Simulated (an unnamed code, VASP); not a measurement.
## Two plane-wave programs on W

```
W
1.0
     0.00000    1.96910    1.99955
     1.96910    0.00000    1.99955
     1.96910    1.96910    0.00000
W
1
Direct
  0.00000 0.00000 0.00000
```

Change from the starting cell: strain -0.030 along x and y, -0.015 along z, atoms carried along.

Alike in both runs: task single point; functional PBEsol; k mesh 20 × 20 × 20; occupations gaussian, width 0.15 eV; no spin polarisation.

|  | VASP | unnamed code |
| --- | --- | --- |
| version | VASP 6.6.1 | unnamed code |
| potentials or method | VASP PAW PBE potentials, release 64 (W_sv) | scalar-relativistic, plane waves, PAW |
| plane-wave cutoff (eV) | 520 | 420 |
| valence electrons in the cell | 14 | 14 |

```csv
,VASP,unnamed code,unnamed code less VASP
gap on the k mesh at the Fermi level (eV),none,none,-
pressure (GPa),10.3,9.4,-0.85
"traceless stress, the component that is largest in VASP (GPa)",3.37,3.32,-0.054
```

VASP's potentials were made for PBE, not for PBEsol. A gap of «none» marks a metal or a gap that the smearing closes.

Spin-orbit coupling is off throughout.

How long it took:

- unnamed code: 5.2 s of wall time on 1 thread of an Arm Neoverse V2, started by `dft run input.yaml --threads 1 --pin off --max-ram 2560MiB --backend cpu --events-out ev --progress --plain --runs-dir out`.

Each run was timed once on a shared host, so it is rough. A run may also have computed things that aren't shown. The unnamed code was a development build.
